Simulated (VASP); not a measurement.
Input of a VASP 6.6.1 run:

The input INCAR:

```
SYSTEM = SiO2
ALGO     = Normal         ! electronic algorithm
EDIFF    = 1E-6           ! SCF threshold, eV
ENCUT    = 600            ! plane-wave cutoff, eV
GGA      = CA             ! functional
GGA_COMPAT= .False.      
ISIF     = 2              ! what is computed and relaxed
ISMEAR   = 0              ! smearing method
LASPH    = .True.         ! aspherical terms in the spheres
LCHARG   = .False.        ! write CHGCAR
LREAL    = .False.        ! projectors in reciprocal space
LWAVE    = .False.        ! write WAVECAR
NBANDS   = 25             ! bands
NELM     = 120            ! most SCF steps
PREC     = Accurate       ! precision mode
SIGMA    = 0.01           ! smearing width, eV
```

File KPOINTS:

```
k-points
0
Gamma
  4 4 4
  0 0 0
```

The input POSCAR:

```
SiO2
1.0
   -2.3740500000      2.3740500000      3.7440000000
    2.3740500000     -2.3740500000      3.7440000000
    2.3740500000      2.3740500000     -3.7440000000
Si O
2 4
Direct
    0.0000000000      0.0000000000      0.0000000000
    0.7500000000      0.2500000000      0.5000000000
    0.9983800000      0.6250000000      0.8733800000
    0.3750000000      0.2483800000      0.3733800000
    0.7516200000      0.1250000000      0.1266200000
    0.8750000000      0.0016200000      0.6266200000
```

Potentials or basis: VASP PAW LDA potentials, release 64 (Si, O).

Run with:

```bash
$ cat potpaw_LDA.64/Si/POTCAR potpaw_LDA.64/O/POTCAR > POTCAR
$ mpirun -np 1 vasp_std > vasp.out
```

(1) Predict the pressure.

(2) Estimate the largest force.

(3) Predict the band gap on the k mesh.

## Answers

(1) -2.6 GPa.

(2) 0.258 eV/Å.

(3) 5.82 eV.

The LDA single point behind this (6 atoms in its input) took 63 s of wall time on one MPI rank of Intel Xeon 8481C. The host was shared, so the time is rough.
